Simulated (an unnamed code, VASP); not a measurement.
**One calculation of Ti, two programs**

```xyz
4
Lattice="4.6036 0.0000 0.0000 -2.3018 3.9868 0.0000 0.0000 0.0000 4.2744" Properties=species:S:1:pos:R:3 pbc="T T T"
Ti    0.0000    0.0000    1.0686
Ti    0.0000    0.0000    3.2058
Ti    0.0000    2.6579    3.2058
Ti    2.3018    1.3289    1.0686
```

Alike in both runs: functional PBE; k mesh 12 × 12 × 10; occupations gaussian, width 0.1 eV; no spin polarisation.

The unnamed code relaxed the structure, and its values are those at the end. VASP's run is a single point on that final structure, the one shown.

|  | VASP | unnamed code |
| --- | --- | --- |
| version | VASP 6.6.1 | unnamed code |
| potentials or method | VASP PAW PBE potentials, release 64 (Ti_sv) | scalar-relativistic, plane waves, PAW |
| plane-wave cutoff (eV) | 550 | 420 |
| valence electrons in the cell | 48 | 48 |

The unnamed code gave:

| Item | Value |
| --- | --- |
| gap on the k mesh at the Fermi level (eV) | none |
| pressure (GPa) | 0.0 |

Problem. What did VASP give for the same quantities?

Solution. gap on the k mesh at the Fermi level (eV): none; pressure (GPa): 0.2.

A gap of «none» marks a metal or a gap that the smearing closes.
